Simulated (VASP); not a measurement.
LaFeO2:

```
La Fe O
1.0
     4.08404   -0.01166    0.01062
    -0.01166    4.06280    0.01345
     0.00924    0.01171    3.53270
La Fe O
1 1 2
Cartesian
  2.0101 1.8882 1.9661
  -0.0022 3.9881 0.1911
  2.1518 3.9786 3.4965
  0.1813 1.9382 0.0975
```

Base run:

```yaml
Program: VASP 6.6.1
Functional: r2SCAN
Potentials_or_basis: VASP PAW PBE potentials, release 64 (La, Fe, O)
Cutoff: 520 eV
k_mesh: 5 × 5 × 5, shifted
Occupations: fermi-dirac, width 0.1 eV
Spin: no spin polarisation
```

Its results: pressure -16.2 GPa; largest force 1.102 eV/Å.

**Question.** The run is repeated on the same cell with these changes: spin from no spin polarisation to collinear spin, ferromagnetic start; further incar settings from ALGO = Normal; EDIFF = 1e-06; NBANDS = 24 to ALGO = Normal; EDIFF = 1e-06. What comes out?

**Answer.** Pressure -6.8 GPa; net moment -3.26 μB per cell; site moments La +0.10; Fe -3.33; O -0.09, -0.11 μB; largest force 0.920 eV/Å.

Caveats: the PAW data sets were made with another functional, which shifts forces and pressure a little; an odd number of electrons without spin polarisation forces a metal (some runs); a magnetic or distorted state may lie lower (some runs); a cell with one magnetic atom can't hold antiferromagnetic order, which such compounds often take (some runs); tetrahedron occupations give inexact forces and stress in metals (some runs).

Of two timed runs behind this (r2SCAN single point; inputs of 4 atoms), the shorter took 4.8 min of wall time and the longer 18 min, on one MPI rank of Intel Xeon Platinum 8375C (Ice Lake). Launch command: `mpirun -np 1 vasp_std > vasp.out`. The hosts were shared with other jobs.
